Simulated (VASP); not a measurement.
Input of a VASP 6.6.1 run:

The input INCAR:

```
ALGO = Normal ; EDIFF = 1E-6
ENCUT = 500 ; GGA = PS
GGA_COMPAT = False ; ISIF = 2
ISMEAR = 0 ; LASPH = True
LCHARG = True ; LELF = True
LREAL = False ; LVHAR = True
LWAVE = False ; NBANDS = 12
NELM = 120 ; PREC = Accurate
SIGMA = 0.1
```

File KPOINTS:

```
k-points
0
Gamma
  8 8 8
```

POSCAR

```
Zn
1.0
   -1.3594726926      1.3594726926      1.9188209387
    1.3594726926     -1.3594726926      1.9188209387
    1.3594726926      1.3594726926     -1.9188209387
Zn
1
Direct
    0.0000000000      0.0000000000      0.0000000000
```

Potentials or basis: VASP PAW PBE potentials, release 64 (Zn).

Launch:

```bash
$ cat potpaw_PBE.64/Zn/POTCAR > POTCAR
$ mpirun -np 1 vasp_std > vasp.out
```

Predict the band gap on the k mesh.

zero (bands 6 and 7 overlap by 3.55 eV).

What does it give for the pressure?

0.5 GPa.

Stress tensor (GPa, compression positive):
```
0.40 0.00 0.00
0.00 0.40 0.00
0.00 0.00 0.61
```

Caveat: the PAW data sets were made with another functional, which shifts forces and pressure a little.

The PBEsol single point behind this took 9.5 s of wall time on one MPI rank of Intel Xeon 8481C. The host was shared, so the time is rough.
